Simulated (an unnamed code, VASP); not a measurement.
One calculation of Co, two programs

```
Co
1.0
     2.47056    0.00000    0.00000
    -1.23528    2.13957    0.00000
     0.00000    0.00000    8.08823
Co
4
Cartesian
  1.2353 0.7132 6.0662
  0.0000 0.0000 4.0441
  0.0000 1.4264 2.0221
  0.0000 0.0000 0.0000
```

Alike in both runs: task single point; functional PBE; k mesh 12 × 12 × 4; occupations gaussian, width 0.015 eV; collinear spin.

|  | VASP | unnamed code |
| --- | --- | --- |
| version | VASP 6.6.1 | unnamed code |
| potentials or method | VASP PAW PBE potentials, release 64 (Co) | unnamed-code PAW |
| plane-wave cutoff (eV) | 600 | 420 |
| valence electrons in the cell | 36 | 68 |

VASP gave:

- gap on the k mesh at the Fermi level (eV): none
- pressure (GPa): 3.7
- traceless stress, the component that is largest in VASP (GPa): -2.90
- net moment per atom (μB): 1.65
- size of the moment on the site where the two differ most (μB): 1.67

Question: Which values does the unnamed code return?

Answer: gap on the k mesh at the Fermi level (eV): none; pressure (GPa): 4.7; traceless stress, the component that is largest in VASP (GPa): -3.15; net moment per atom (μB): 1.65; size of the moment on the site where the two differ most (μB): 1.74.

Site moments also hang on the region over which each program counts them. A gap of «none» marks a metal or a gap that the smearing closes. VASP's potentials hold 36 valence electrons a cell and the unnamed code's 68, so a difference there can come from the potentials and not from the codes.

How long it took:

|  | VASP | unnamed code |
| --- | --- | --- |
| wall time | not given | 4.3 s |
| run on | 1 core | 2 threads |
| processor | virtual AMD Turin | AMD EPYC 9R45 (Zen 5) |
| launch command | `mpirun -np 1 vasp_std > vasp.out` | `dft run input.yaml --threads 2 --pin off --max-ram 5632MiB --backend cpu --events-out ev --progress --plain --runs-dir out` |

Each run was timed once on a host shared with other jobs, which can slow it. A time includes anything else that the run computed. The unnamed code was a development build. These times show the scale of the cost.
